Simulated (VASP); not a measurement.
# MgO (Fm-3m) in VASP: single point with PBE

Aim: the single point of MgO with PBE.

All numbers are computed with VASP 6.6.1; they aren't measurements. Logs are shortened: lines on timing, memory, paths and dates and some standing lists are left out, and cuts for length are marked.

## (1) The cell of the first run

It takes space group Fm-3m (No. 225, cubic). The conventional cell has a = 4.309 Å, b = 4.309 Å, c = 4.309 Å, α = 90.00°, β = 90.00°, γ = 90.00°. Mg (site symmetry m-3m) has 6 O at 2.15 Å within 2.9 Å. Within 2.9 Å of O (site symmetry m-3m) lie 6 Mg at 2.15 Å.

## (2) Single point, PBE

Input file INCAR:

```
SYSTEM = MgO
PREC     = Accurate       ! precision mode
ENCUT    = 840            ! plane-wave cutoff, eV
EDIFF    = 1E-6           ! SCF threshold, eV
ISMEAR   = -1             ! smearing method
SIGMA    = 0.05           ! smearing width, eV
LREAL    = .FALSE.        ! projectors in reciprocal space
LASPH    = .TRUE.         ! aspherical terms in the spheres
NELM     = 120            ! most SCF steps
ALGO     = Normal         ! electronic algorithm
ISIF     = 2              ! what is computed and relaxed
LWAVE    = .FALSE.        ! write WAVECAR
LCHARG   = .TRUE.         ! write CHGCAR
GGA      = PE             ! functional
LELF     = .TRUE.         ! ELF
LVHAR    = .TRUE.       
NBANDS   = 15             ! bands
GGA_COMPAT= .FALSE.
```

Input file KPOINTS:

```
Automatic mesh
0
G
  9 9 9
  0 0 0
```

Input file POSCAR:

```
MgO
1.0
    0.0000000000      2.1544500000      2.1544500000
    2.1544500000      0.0000000000      2.1544500000
    2.1544500000      2.1544500000      0.0000000000
Mg O
1 1
Direct
    0.0000000000      0.0000000000      0.0000000000
    0.5000000000      0.5000000000      0.5000000000
```

Potentials or basis: VASP PAW PBE potentials, release 64 (Mg_sv, O).

Run with:

```sh
$ cat potpaw_PBE.64/Mg_sv/POTCAR potpaw_PBE.64/O/POTCAR > POTCAR
$ mpirun -np 1 vasp_std > vasp.out
```

OUTCAR:

```text
SYSTEM = MgO
   PREC = Accurate
   ENCUT = 840
   EDIFF = 1E-6
   ISMEAR = -1
   LREAL = .FALSE.
   LASPH = .TRUE.
   NELM = 120
   ISIF = 2
   GGA = PE

 ion  position               nearest neighbor table
   1  0.000  0.000  0.000-
   2  0.500  0.500  0.500-

  LATTYP: Found a face centered cubic cell.
 ALAT       =     4.3089000000

  Lattice vectors:

 A1 = (   0.0000000000,   2.1544500000,   2.1544500000)
 A2 = (   2.1544500000,   0.0000000000,   2.1544500000)
 A3 = (   2.1544500000,   2.1544500000,   0.0000000000)

Analysis of symmetry for initial positions (statically):
=====================================================================
 Subroutine PRICEL returns:
 Original cell was already a primitive cell.

 Routine SETGRP: Setting up the symmetry group for a
 face centered cubic supercell.

 Subroutine GETGRP returns: Found 48 space group operations
 (whereof 48 operations were pure point group operations)
 out of a pool of 48 trial point group operations.

The static configuration has the point symmetry O_h .

Analysis of symmetry for dynamics (positions and initial velocities):
=====================================================================
 Subroutine PRICEL returns:
 Original cell was already a primitive cell.

 Routine SETGRP: Setting up the symmetry group for a
 face centered cubic supercell.

 Subroutine GETGRP returns: Found 48 space group operations
 (whereof 48 operations were pure point group operations)
 out of a pool of 48 trial point group operations.

The dynamic configuration has the point symmetry O_h .

 Subroutine INISYM returns: Found 48 space group operations
 (whereof 48 operations are pure point group operations),
 and found     1 'primitive' translations

----------------------------------------------------------------------------------------

                                     Primitive cell

  volume of cell :      20.0004

  direct lattice vectors                    reciprocal lattice vectors
     0.000000000  2.154450000  2.154450000    -0.232077792  0.232077792  0.232077792
     2.154450000  0.000000000  2.154450000     0.232077792 -0.232077792  0.232077792
     2.154450000  2.154450000  0.000000000     0.232077792  0.232077792 -0.232077792

  length of vectors
     3.046852409  3.046852409  3.046852409     0.401970528  0.401970528  0.401970528

  position of ions in fractional coordinates (direct lattice)
     0.000000000  0.000000000  0.000000000
     0.500000000  0.500000000  0.500000000

  ion indices of the primitive-cell ions
   primitive index   ion index
                 1           1
                 2           2

----------------------------------------------------------------------------------------

 KPOINTS: Automatic mesh

Automatic generation of k-mesh.
 Grid dimensions read from file:
 generate k-points for:    9    9    9

 Generating k-lattice:

  Cartesian coordinates                     Fractional coordinates (reciprocal lattice)
    -0.025786421  0.025786421  0.025786421     0.111111111  0.000000000  0.000000000
     0.025786421 -0.025786421  0.025786421     0.000000000  0.111111111  0.000000000
     0.025786421  0.025786421 -0.025786421     0.000000000  0.000000000  0.111111111

  Length of vectors
     0.044663392  0.044663392  0.044663392

  Shift w.r.t. Gamma in fractional coordinates (k-lattice)
     0.000000000  0.000000000  0.000000000

 Subroutine IBZKPT returns following result:
 ===========================================

 Found     35 irreducible k-points:

 Following reciprocal coordinates:
            Coordinates               Weight
  0.000000  0.000000  0.000000      1.000000
  0.111111  0.000000  0.000000      8.000000
  0.222222  0.000000  0.000000      8.000000
  0.333333  0.000000  0.000000      8.000000
  0.444444  0.000000  0.000000      8.000000
  0.111111  0.111111  0.000000      6.000000
[... 16 lines left out ...]
 -0.333333  0.333333  0.000000     12.000000
  0.444444  0.444444  0.000000      6.000000
 [... further k-points ...]
   k-points           NKPTS =     35   k-points in BZ     NKDIM =     35   number of bands    NBANDS=     15
   number of dos      NEDOS =    301   number of ions     NIONS =      2
   total plane-waves  NPLWV =  27000
   dimension x,y,z NGX =    30 NGY =   30 NGZ =   30
   dimension x,y,z NGXF=    60 NGYF=   60 NGZF=   60
   ions per type =               1   1
   NGX,Y,Z   is equivalent  to a cutoff of  16.37, 16.37, 16.37 a.u.
   NGXF,Y,Z  is equivalent  to a cutoff of  32.74, 32.74, 32.74 a.u.
 SYSTEM =  MgO
   PREC   = accura    normal or accurate (medium, high low for compatibility)
   ISTART =      0    job   : 0-new  1-cont  2-samecut
   ICHARG =      2    charge: 1-file 2-atom 10-const
   ISPIN  =      1    spin polarized calculation?
   LNONCOLLINEAR =      F non collinear calculations
   LSORBIT =      F    spin-orbit coupling
   LASPH  =      T    aspherical Exc in radial PAW
   ENCUT  =  840.0 eV  61.74 Ry    7.86 a.u.   7.20  7.20  7.20*2*pi/ulx,y,z
   NELM   =    120;   NELMIN=  2; NELMDL= -5     # of ELM steps
   EDIFF  = 0.1E-05   stopping-criterion for ELM
   LREAL  =      F    real-space projection
   EDIFFG = 0.1E-04   stopping-criterion for IOM
   NSW    =      0    number of steps for IOM
   IBRION =     -1    ionic relax: 0-MD 1-quasi-New 2-CG
   NFREE  =      0    steps in history (QN), initial steepest desc. (CG)
   ISIF   =      2    stress and relaxation
   ISYM   =      2    0-nonsym 1-usesym 2-fastsym
   POTIM  = 0.5000    time-step for ionic-motion
   TEBEG  =    0.0;   TEEND  =   0.0 temperature during run
   PSTRESS=    0.0 pullay stress
   NELECT =      16.0000    total number of electrons
   NUPDOWN=      -1.0000    fix difference up-down
   EMIN   =  10.00;   EMAX   =-10.00  energy-range for DOS
   EFERMI =   0.00;   METHOD = LEGACY
   ISMEAR =    -1;   SIGMA  =   0.05  broadening in eV -4-tet -1-fermi 0-gaus
   EFERMI_NEDOS =   21; number of points for ismear=-14 and -15
   IALGO  =     38    algorithm
   IMIX   =      4    mixing-type and parameters
     AMIX     =   0.40;   BMIX     =  1.00
     AMIX_MAG =   1.60;   BMIX_MAG =  1.00
  volume/ion in A,a.u.               =      10.00        67.48
  Fermi-wavevector in a.u.,A,eV,Ry     =   1.519737  2.871886 31.424019  2.309600
  Thomas-Fermi vector in A             =   2.628682
   LORBIT       =      0    0 simple, 1 ext, 2 COOP (PROOUT), +10 PAW based schemes
   GGA     = PE    functional components
   LHFCALC =     F    Hartree Fock is set to
   AEXX    =    0.0000 exact exchange contribution
   IVDW    =     0    specifies the selected vdW correction
   LEPSILON=     F    determine dielectric tensor
   LRPA    =     F    only Hartree local field effects (RPA)
 non-spin polarized calculation
  energy-cutoff  :      840.00
  volume of cell :       20.00
 maximum number of plane-waves:      1125
 NGX is ok and might be reduce to    30

 number of electron      15.9999998 magnetization

 Free energy of the ion-electron system (eV)
  ---------------------------------------------------
  ext. energy  EPLUGINS =         0.00000000
  ---------------------------------------------------
  free energy    TOTEN  =       -11.87424439 eV

  energy without entropy =      -11.87424439  energy(sigma->0) =      -11.87424439

 E-fermi :   3.4762     XC(G=0): -11.0528

 val. band max:        2.4433119806   @ k =   0.0000   0.0000   0.0000
 cond. band min:       6.5493696340   @ k =   0.0000   0.0000   0.0000
 fundamental gap:      4.1060576535
 Fermi energy:         3.4762334130

 k-point     1 :       0.0000    0.0000    0.0000
  band No.  band energies     occupation
      1     -70.0683      2.00000
      2     -36.8007      2.00000
      3     -36.8007      2.00000
      4     -36.8007      2.00000
      5     -14.4730      2.00000
      6       2.4433      2.00000
      7       2.4433      2.00000
      8       2.4433      2.00000
      9       6.5494      0.00000
     10      17.8600      0.00000
     11      17.8600      0.00000
     12      17.8600      0.00000
     13      21.5967      0.00000
     14      23.3017      0.00000
     15      23.3017      0.00000

 k-point     2 :       0.1111    0.0000    0.0000
  band No.  band energies     occupation
      1     -70.0680      2.00000
      2     -36.8086      2.00000
      3     -36.8016      2.00000
      4     -36.8016      2.00000
      5     -14.3554      2.00000
      6       1.6793      2.00000
      7       2.3699      2.00000
      8       2.3699      2.00000
      9       7.3085      0.00000
     10      16.4373      0.00000
     11      18.1195      0.00000
     12      18.1195      0.00000
     13      22.3677      0.00000
     14      22.3677      0.00000
     15      23.3247      0.00000

 k-point     3 :       0.2222    0.0000    0.0000
  band No.  band energies     occupation
      1     -70.0661      2.00000
      2     -36.8279      2.00000
      3     -36.8037      2.00000
      4     -36.8037      2.00000
      5     -14.0414      2.00000
      6       0.2649      2.00000
      7       2.1907      2.00000
      8       2.1907      2.00000
      9       8.6411      0.00000
     10      14.8478      0.00000
     11      18.5232      0.00000
     12      18.5232      0.00000
     13      21.7727      0.00000
     14      21.7727      0.00000
     15      23.5590      0.00000
[... 343 lines left out ...]
 k-point    23 :      -0.3333    0.3333    0.0000
  band No.  band energies     occupation
      1     -70.0613      2.00000
      2     -36.8436      2.00000
      3     -36.8406      2.00000
      4     -36.8146      2.00000
      5     -13.1432      2.00000
      6      -0.5613      2.00000
      7      -0.3871      2.00000
      8       1.5322      2.00000
      9      12.3179      0.00000
     10      14.1056      0.00000
     11      14.1547      0.00000
     12      19.3535      0.00000
     13      20.4347      0.00000
     14      24.9225      0.00000
     15      28.8027      0.00000

 k-point    24 :       0.4444    0.4444    0.0000
  band No.  band energies     occupation
      1     -70.0608      2.00000
      2     -36.8553      2.00000
      3     -36.8223      2.00000
      4     -36.8223      2.00000
      5     -13.1693      2.00000
      6      -1.2817      2.00000
      7       1.2269      2.00000
      8       1.2269      2.00000
      9      11.5747      0.00000
     10      11.6988      0.00000
     11      14.8567      0.00000
     12      20.3470      0.00000
     13      20.3470      0.00000
     14      26.6997      0.00000
     15      28.0748      0.00000

 [... further k-points ...]

------------------------ aborting loop because EDIFF is reached ----------------------------------------

  FORCE on cell =-STRESS in cart. coord.  units (eV):
  Direction    XX          YY          ZZ          XY          YZ          ZX
  --------------------------------------------------------------------------------------
  -------------------------------------------------------------------------------------
  Total       -0.6650709     -0.6650709     -0.6650709      0.0000000      0.0000000     -0.0000000
  in kB      -53.2769407    -53.2769407    -53.2769407      0.0000000      0.0000000     -0.0000000
  external PRESSURE =     -53.2769407 kB  Pullay stress =       0.0000000 kB

 VOLUME and BASIS-vectors are now :
 -----------------------------------------------------------------------------
  energy-cutoff  :      840.00
  volume of cell :       20.00
      direct lattice vectors                 reciprocal lattice vectors
     0.000000000  2.154450000  2.154450000    -0.232077792  0.232077792  0.232077792
     2.154450000  0.000000000  2.154450000     0.232077792 -0.232077792  0.232077792
     2.154450000  2.154450000  0.000000000     0.232077792  0.232077792 -0.232077792

 POSITION                                       TOTAL-FORCE (eV/Angst)
 -----------------------------------------------------------------------------------
      0.00000      0.00000      0.00000         0.000000      0.000000     -0.000000
      2.15445      2.15445      2.15445        -0.000000     -0.000000      0.000000
 -----------------------------------------------------------------------------------
    total drift:                                0.000000      0.000000      0.000000

  FREE ENERGIE OF THE ION-ELECTRON SYSTEM (eV)
  ---------------------------------------------------
  free  energy   TOTEN  =       -11.8742443902 eV

  energy  without entropy=      -11.8742443902  energy(sigma->0) =      -11.87424439
```

Run time: 26 s. Hardware: 1 thread of Intel Xeon Platinum 8488C (Sapphire Rapids), shared host; peak memory 0.17 GiB.

What came out:

```
Free energy            : -11.8742 eV
Pressure               : -5.3 GPa
Band gap on the k mesh : 4.11 eV
```

Levels at points of the mesh, in eV from the valence-band top:
| k point | band 4 | band 5 | band 6 | band 7 | band 8 | band 9 | band 10 | band 11 | band 12 | band 13 |
| --- | --- | --- | --- | --- | --- | --- | --- | --- | --- | --- |
| (0.00, 0.00, 0.00) | -39.24 | -16.92 | 0.00 | 0.00 | 0.00 | 4.11 | 15.42 | 15.42 | 15.42 | 19.15 |

Caveat: the cell stands under tension. Expect the measured gap to be larger: semilocal functionals such as PBE lack the derivative discontinuity.
